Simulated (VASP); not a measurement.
# Si7O16 (a cell with a defect) in VASP: relaxation of the atoms with PBE

Aim: the relaxation of the atoms of Si7O16 (a cell with a defect) with PBE.

Everything below comes from runs of VASP 6.6.1. Logs are shortened: lines on timing, memory, paths and dates and some standing lists are left out, and cuts for length are marked.

### 1 The cell of the first run

The cell holds a defect, 23 atoms: a = 5.869 Å, b = 5.869 Å, c = 5.315 Å, α = 90.00°, β = 90.00°, γ = 90.00°.

### 2 Relaxation of the atoms, PBE

Input file INCAR:

```
ALGO = Normal
EDIFF = 1E-6
EDIFFG = -0.03
ENCUT = 520
GGA = PE
IBRION = 2
ISIF = 2
ISMEAR = 0
LASPH = True
LCHARG = False
LREAL = Auto
LWAVE = False
NELM = 60
NSW = 80
PREC = Accurate
SIGMA = 0.02
```

Input file KPOINTS:

```
k-points
0
Gamma
  2 2 2
```

Input file POSCAR:

```
Si7O16
1.0
   -4.1501000000     -4.1501000000      0.0000000000
    4.1501000000     -4.1501000000      0.0000000000
    0.0000000000      0.0000000000      5.3150000000
Si O
7 16
Direct
    0.5000000000      0.5000000000      0.0000000000
    0.0000000000      0.5000000000      0.2500000000
    0.5000000000      0.5000000000      0.5000000000
    0.0000000000      0.5000000000      0.7500000000
    0.5000000000      0.0000000000      0.2500000000
    0.0000000000      0.0000000000      0.0000000000
    0.5000000000      0.0000000000      0.7500000000
    0.1905000000      0.5000000000      0.0000000000
    0.0000000000      0.1905000000      0.2500000000
    0.8095000000      0.5000000000      0.0000000000
    0.0000000000      0.8095000000      0.2500000000
    0.1905000000      0.5000000000      0.5000000000
    0.0000000000      0.1905000000      0.7500000000
    0.8095000000      0.5000000000      0.5000000000
    0.0000000000      0.8095000000      0.7500000000
    0.6905000000      0.0000000000      0.0000000000
    0.5000000000      0.6905000000      0.2500000000
    0.3095000000      0.0000000000      0.0000000000
    0.5000000000      0.3095000000      0.2500000000
    0.6905000000      0.0000000000      0.5000000000
    0.5000000000      0.6905000000      0.7500000000
    0.3095000000      0.0000000000      0.5000000000
    0.5000000000      0.3095000000      0.7500000000
```

Potentials or basis: VASP PAW PBE potentials, release 64 (Si, O).

Launch:

```sh
> cat potpaw_PBE.64/Si/POTCAR potpaw_PBE.64/O/POTCAR > POTCAR
> mpirun -np 1 vasp_std > vasp.out
```

OUTCAR:

```text
EDIFF = 1E-6
   EDIFFG = -0.03
   ENCUT = 520
   GGA = PE
   IBRION = 2
   ISIF = 2
   ISMEAR = 0
   LASPH = True
   LREAL = Auto
   NELM = 60
   NSW = 80
   PREC = Accurate

 ion  position               nearest neighbor table
   1  0.500  0.500  0.000-  17 1.74  19 1.74  21 1.74  23 1.74   8 1.82  10 1.82   3 2.66   3 2.66

   2  0.000  0.500  0.250-   8 1.74  10 1.74  12 1.74  14 1.74   9 1.82  11 1.82   4 2.66   4 2.66

   3  0.500  0.500  0.500-  17 1.74  19 1.74  21 1.74  23 1.74  12 1.82  14 1.82   1 2.66   1 2.66

   4  0.000  0.500  0.750-   8 1.74  10 1.74  12 1.74  14 1.74  13 1.82  15 1.82   2 2.66   2 2.66

   5  0.500  0.000  0.250-  16 1.74  18 1.74  20 1.74  22 1.74  17 1.82  19 1.82   7 2.66   7 2.66

   6  0.000  0.000  0.000-   9 1.74  11 1.74  13 1.74  15 1.74  16 1.82  18 1.82
   7  0.500  0.000  0.750-  16 1.74  18 1.74  20 1.74  22 1.74  21 1.82  23 1.82   5 2.66   5 2.66

   8  0.191  0.500  0.000-   2 1.74   4 1.74   1 1.82
   9  0.000  0.191  0.250-   6 1.74   2 1.82
  10  0.809  0.500  0.000-   2 1.74   4 1.74   1 1.82
  11  0.000  0.809  0.250-   6 1.74   2 1.82
  12  0.191  0.500  0.500-   2 1.74   4 1.74   3 1.82
  13  0.000  0.191  0.750-   6 1.74   4 1.82
  14  0.809  0.500  0.500-   2 1.74   4 1.74   3 1.82
  15  0.000  0.809  0.750-   6 1.74   4 1.82
  16  0.691  0.000  0.000-   5 1.74   7 1.74   6 1.82
  17  0.500  0.691  0.250-   1 1.74   3 1.74   5 1.82
  18  0.309  0.000  0.000-   5 1.74   7 1.74   6 1.82
  19  0.500  0.309  0.250-   1 1.74   3 1.74   5 1.82
  20  0.691  0.000  0.500-   5 1.74   7 1.74
  21  0.500  0.691  0.750-   1 1.74   3 1.74   7 1.82
  22  0.309  0.000  0.500-   5 1.74   7 1.74
  23  0.500  0.309  0.750-   1 1.74   3 1.74   7 1.82

  LATTYP: Found a simple tetragonal cell.
 ALAT       =     5.8691277052
 C/A-ratio  =     0.9055860201

  Lattice vectors:

 A1 = (  -4.1501000000,  -4.1501000000,   0.0000000000)
 A2 = (   4.1501000000,  -4.1501000000,   0.0000000000)
 A3 = (   0.0000000000,   0.0000000000,   5.3150000000)

Analysis of symmetry for initial positions (statically):
=====================================================================
 Subroutine PRICEL returns:
 Original cell was already a primitive cell.

 Routine SETGRP: Setting up the symmetry group for a
 simple tetragonal supercell.

 Subroutine GETGRP returns: Found  8 space group operations
 (whereof  8 operations were pure point group operations)
 out of a pool of 16 trial point group operations.

The static configuration has the point symmetry D_2h.

Analysis of symmetry for dynamics (positions and initial velocities):
=====================================================================
 Subroutine PRICEL returns:
 Original cell was already a primitive cell.

 Routine SETGRP: Setting up the symmetry group for a
 simple tetragonal supercell.

 Subroutine GETGRP returns: Found  8 space group operations
 (whereof  8 operations were pure point group operations)
 out of a pool of 16 trial point group operations.

The dynamic configuration has the point symmetry D_2h.

 Subroutine INISYM returns: Found  8 space group operations
 (whereof  8 operations are pure point group operations),
 and found     1 'primitive' translations

----------------------------------------------------------------------------------------

                                     Primitive cell

  volume of cell :     183.0840

  direct lattice vectors                    reciprocal lattice vectors
    -4.150100000 -4.150100000  0.000000000    -0.120479025 -0.120479025  0.000000000
     4.150100000 -4.150100000  0.000000000     0.120479025 -0.120479025  0.000000000
     0.000000000  0.000000000  5.315000000     0.000000000  0.000000000  0.188146754

  length of vectors
     5.869127705  5.869127705  5.315000000     0.170383071  0.170383071  0.188146754

  position of ions in fractional coordinates (direct lattice)
     0.500000000  0.500000000  0.000000000
     0.000000000  0.500000000  0.250000000
     0.500000000  0.500000000  0.500000000
     0.000000000  0.500000000  0.750000000
     0.500000000  0.000000000  0.250000000
     0.000000000  0.000000000  0.000000000
[... 15 lines left out ...]
     0.309500000  0.000000000  0.500000000
     0.500000000  0.309500000  0.750000000

  ion indices of the primitive-cell ions
   primitive index   ion index
                 1           1
                 2           2
                 3           3
                 4           4
                 5           5
                 6           6
[... 15 lines left out ...]
                22          22
                23          23

----------------------------------------------------------------------------------------

 KPOINTS: k-points

Automatic generation of k-mesh.
 Grid dimensions read from file:
 generate k-points for:    2    2    2

 Generating k-lattice:

  Cartesian coordinates                     Fractional coordinates (reciprocal lattice)
    -0.060239512 -0.060239512  0.000000000     0.500000000  0.000000000  0.000000000
     0.060239512 -0.060239512  0.000000000     0.000000000  0.500000000  0.000000000
     0.000000000  0.000000000  0.094073377     0.000000000  0.000000000  0.500000000

  Length of vectors
     0.085191535  0.085191535  0.094073377

  Shift w.r.t. Gamma in fractional coordinates (k-lattice)
     0.000000000  0.000000000  0.000000000

 Subroutine IBZKPT returns following result:
 ===========================================

 Found      8 irreducible k-points:

 Following reciprocal coordinates:
            Coordinates               Weight
  0.000000  0.000000  0.000000      1.000000
  0.500000  0.000000  0.000000      1.000000
  0.000000  0.500000  0.000000      1.000000
  0.500000  0.500000  0.000000      1.000000
  0.000000  0.000000  0.500000      1.000000
  0.500000  0.000000  0.500000      1.000000
  0.000000  0.500000  0.500000      1.000000
  0.500000  0.500000  0.500000      1.000000
   k-points           NKPTS =      8   k-points in BZ     NKDIM =      8   number of bands    NBANDS=     74
   number of dos      NEDOS =    301   number of ions     NIONS =     23
   total plane-waves  NPLWV =  92160
   dimension x,y,z NGX =    48 NGY =   48 NGZ =   40
   dimension x,y,z NGXF=    96 NGYF=   96 NGZF=   80
   ions per type =               7  16
   NGX,Y,Z   is equivalent  to a cutoff of  13.60, 13.60, 12.51 a.u.
   NGXF,Y,Z  is equivalent  to a cutoff of  27.19, 27.19, 25.02 a.u.
 SYSTEM =  unknown system
   PREC   = accura    normal or accurate (medium, high low for compatibility)
   ISTART =      0    job   : 0-new  1-cont  2-samecut
   ICHARG =      2    charge: 1-file 2-atom 10-const
   ISPIN  =      1    spin polarized calculation?
   LNONCOLLINEAR =      F non collinear calculations
   LSORBIT =      F    spin-orbit coupling
   LASPH  =      T    aspherical Exc in radial PAW
   ENCUT  =  520.0 eV  38.22 Ry    6.18 a.u.  10.91 10.91  9.88*2*pi/ulx,y,z
   NELM   =     60;   NELMIN=  2; NELMDL= -5     # of ELM steps
   EDIFF  = 0.1E-05   stopping-criterion for ELM
   LREAL  =      T    real-space projection
   EDIFFG = -.3E-01   stopping-criterion for IOM
   NSW    =     80    number of steps for IOM
   IBRION =      2    ionic relax: 0-MD 1-quasi-New 2-CG
   NFREE  =      1    steps in history (QN), initial steepest desc. (CG)
   ISIF   =      2    stress and relaxation
   ISYM   =      2    0-nonsym 1-usesym 2-fastsym
   POTIM  = 0.5000    time-step for ionic-motion
   TEBEG  =    0.0;   TEEND  =   0.0 temperature during run
   PSTRESS=    0.0 pullay stress
   NELECT =     124.0000    total number of electrons
   NUPDOWN=      -1.0000    fix difference up-down
   EMIN   =  10.00;   EMAX   =-10.00  energy-range for DOS
   EFERMI =   0.00;   METHOD = LEGACY
   ISMEAR =     0;   SIGMA  =   0.02  broadening in eV -4-tet -1-fermi 0-gaus
   EFERMI_NEDOS =   21; number of points for ismear=-14 and -15
   IALGO  =     38    algorithm
   IMIX   =      4    mixing-type and parameters
     AMIX     =   0.40;   BMIX     =  1.00
     AMIX_MAG =   1.60;   BMIX_MAG =  1.00
  volume/ion in A,a.u.               =       7.96        53.72
  Fermi-wavevector in a.u.,A,eV,Ry     =   1.437690  2.716840 28.122598  2.066953
  Thomas-Fermi vector in A             =   2.556740
   LORBIT       =      0    0 simple, 1 ext, 2 COOP (PROOUT), +10 PAW based schemes
   GGA     = PE    functional components
   LHFCALC =     F    Hartree Fock is set to
   AEXX    =    0.0000 exact exchange contribution
   IVDW    =     0    specifies the selected vdW correction
   LEPSILON=     F    determine dielectric tensor
   LRPA    =     F    only Hartree local field effects (RPA)
 conjugate gradient relaxation of ions
 non-spin polarized calculation
 Gauss-broadening in eV      SIGMA  =   0.02
  energy-cutoff  :      520.00
  volume of cell :      183.08
 maximum number of plane-waves:      4948
 NGX is ok and might be reduce to    48

--------------------------------------- Ionic step        1  -------------------------------------------

 number of electron     123.9999930 magnetization

 Free energy of the ion-electron system (eV)
  ---------------------------------------------------
  ext. energy  EPLUGINS =         0.00000000
  ---------------------------------------------------
  free energy    TOTEN  =      -164.57576160 eV

  energy without entropy =     -164.56739896  energy(sigma->0) =     -164.57158028

------------------------ aborting loop because EDIFF is reached ----------------------------------------

  FORCE on cell =-STRESS in cart. coord.  units (eV):
  Direction    XX          YY          ZZ          XY          YZ          ZX
  --------------------------------------------------------------------------------------
  -------------------------------------------------------------------------------------
  Total       18.0641544     18.0641544     17.9152607      2.4978976      0.0000000      0.0000000
  in kB      158.0803292    158.0803292    156.7773532     21.8592282      0.0000000      0.0000000
  external PRESSURE =     157.6460038 kB  Pullay stress =       0.0000000 kB
[... 152 lines left out ...]
  FREE ENERGIE OF THE ION-ELECTRON SYSTEM (eV)
  ---------------------------------------------------
  free  energy   TOTEN  =      -165.1190103462 eV

  energy  without entropy=     -165.1137464332  energy(sigma->0) =     -165.11637839

[... ionic steps 4 to 7 ...]

--------------------------------------- Ionic step        8  -------------------------------------------

 number of electron     123.9999927 magnetization

------------------------ aborting loop because EDIFF is reached ----------------------------------------
[... 109 lines left out ...]
--------------------------------------- Ionic step       10  -------------------------------------------

 number of electron     123.9999924 magnetization

 Free energy of the ion-electron system (eV)
  ---------------------------------------------------
  ext. energy  EPLUGINS =         0.00000000
  ---------------------------------------------------
  free energy    TOTEN  =      -165.24976240 eV

  energy without entropy =     -165.24430938  energy(sigma->0) =     -165.24703589

 E-fermi :   6.5626     XC(G=0): -12.0505

 val. band max:        6.5575975757   @ k =   0.0000   0.0000   0.5000
 cond. band min:       6.5663857390   @ k =   0.5000   0.0000   0.5000
 fundamental gap:      0.0087881633
 Fermi energy:         6.5625631056

 k-point     1 :       0.0000    0.0000    0.0000
  band No.  band energies     occupation
      1     -15.5457      2.00000
      2     -13.8914      2.00000
      3     -13.2692      2.00000
      4     -13.0015      2.00000
      5     -12.8491      2.00000
      6     -12.4953      2.00000
[... 655 lines left out ...]
  FREE ENERGIE OF THE ION-ELECTRON SYSTEM (eV)
  ---------------------------------------------------
  free  energy   TOTEN  =      -165.2497624022 eV

  energy  without entropy=     -165.2443093771  energy(sigma->0) =     -165.24703589

 reached required accuracy - stopping structural energy minimisation
```

Run time: 12 min. Hardware: 1 thread of AMD EPYC 9R45 (Zen 5), shared host; peak memory 0.29 GiB.

Results:

```
Free energy                  : -165.2498 eV
Energy gained by relaxing    : 29.3 meV/atom
Ionic steps                  : 10
Pressure after relaxing      : 16.6 GPa
Largest force after relaxing : 0.024 eV/Å
Band gap on the k mesh       : zero (bands 62 and 63 overlap by 0.28 eV)
```

Forces on the atoms (eV/Å):
```
Si   0.000  0.000  0.000
Si   0.000  0.000 -0.024
Si   0.000  0.000  0.000
Si   0.000  0.000  0.024
Si   0.000  0.000  0.009
Si   0.000  0.000  0.000
Si   0.000  0.000 -0.009
O   -0.004 -0.004  0.000
O    0.002 -0.002  0.001
O    0.004  0.004  0.000
O   -0.002  0.002  0.001
O   -0.004 -0.004  0.000
O    0.002 -0.002 -0.001
O    0.004  0.004  0.000
O   -0.002  0.002 -0.001
O   -0.001 -0.001  0.000
O   -0.006  0.006  0.002
O    0.001  0.001  0.000
O    0.006 -0.006  0.002
O   -0.008 -0.008  0.000
O   -0.006  0.006 -0.002
O    0.008  0.008  0.000
O    0.006 -0.006 -0.002
```

The path:
```
step  energy change (eV)  largest force (eV/Å)  pressure (GPa)
   1              0.0000                1.9476           15.76
   2             -0.5096                1.6161           15.33
   3             -0.5432                1.1288           15.09
   4             -0.6188                0.8144           16.45
   5             -0.6455                0.4852           15.90
   6             -0.6703                0.3171           16.84
   7             -0.6717                0.1643           16.65
   8             -0.6735                0.0922           16.69
   9             -0.6739                0.0408           16.67
  10             -0.6740                0.0242           16.63
```

Final structure:
```cif
data_structure
_symmetry_space_group_name_H-M 'P 1'
_symmetry_Int_Tables_number 1
_cell_length_a 5.8691
_cell_length_b 5.8691
_cell_length_c 5.3150
_cell_angle_alpha 90.000
_cell_angle_beta 90.000
_cell_angle_gamma 90.000
_cell_volume 183.08
loop_
_atom_site_label
_atom_site_type_symbol
_atom_site_fract_x
_atom_site_fract_y
_atom_site_fract_z
_atom_site_occupancy
Si1 Si 0.50000 0.50000 0.00000 1
Si2 Si 0.00000 0.50000 0.25274 1
Si3 Si 0.50000 0.50000 0.50000 1
Si4 Si 0.00000 0.50000 0.74726 1
Si5 Si 0.50000 0.00000 0.24925 1
Si6 Si 0.00000 0.00000 0.00000 1
Si7 Si 0.50000 0.00000 0.75075 1
O1 O 0.19862 0.50000 0.00000 1
O2 O 0.00000 0.20595 0.23506 1
O3 O 0.80138 0.50000 0.00000 1
O4 O 0.00000 0.79405 0.23506 1
O5 O 0.19669 0.50000 0.50000 1
O6 O 0.00000 0.20595 0.76494 1
O7 O 0.80331 0.50000 0.50000 1
O8 O 0.00000 0.79405 0.76494 1
O9 O 0.69457 0.00000 0.00000 1
O10 O 0.50000 0.69420 0.24842 1
O11 O 0.30543 0.00000 0.00000 1
O12 O 0.50000 0.30580 0.24842 1
O13 O 0.68635 0.00000 0.50000 1
O14 O 0.50000 0.69420 0.75158 1
O15 O 0.31365 0.00000 0.50000 1
O16 O 0.50000 0.30580 0.75158 1
```

Levels at points of the mesh, in eV from the Fermi level:
| k point | band 58 | band 59 | band 60 | band 61 | band 62 | band 63 | band 64 | band 65 | band 66 | band 67 |
| --- | --- | --- | --- | --- | --- | --- | --- | --- | --- | --- |
| (0.00, 0.00, 0.00) | -0.66 | -0.57 | -0.06 | -0.04 | 0.03 | 0.21 | 0.71 | 6.79 | 7.61 | 8.30 |
| (0.50, 0.00, 0.00) | -0.73 | -0.38 | -0.25 | -0.06 | -0.04 | -0.04 | 0.10 | 7.73 | 8.04 | 8.26 |
| (0.00, 0.50, 0.00) | -0.56 | -0.54 | -0.54 | -0.42 | -0.16 | 0.31 | 0.32 | 7.48 | 8.57 | 8.78 |
| (0.50, 0.50, 0.00) | -0.45 | -0.37 | -0.29 | -0.19 | 0.01 | 0.10 | 0.33 | 8.41 | 8.74 | 8.91 |
| (0.00, 0.00, 0.50) | -0.68 | -0.42 | -0.26 | -0.09 | -0.08 | 0.00 | 0.09 | 8.47 | 8.48 | 9.14 |
| (0.50, 0.00, 0.50) | -0.80 | -0.66 | -0.11 | 0.00 | 0.12 | 0.16 | 0.29 | 8.89 | 9.04 | 9.29 |
| (0.00, 0.50, 0.50) | -0.52 | -0.51 | -0.13 | -0.12 | -0.12 | -0.01 | 0.05 | 8.55 | 8.81 | 9.13 |
| (0.50, 0.50, 0.50) | -0.48 | -0.48 | -0.45 | -0.44 | -0.36 | -0.15 | 0.14 | 9.71 | 9.93 | 10.17 |

Caveat: the k points lie up to 0.59 Å⁻¹ apart.
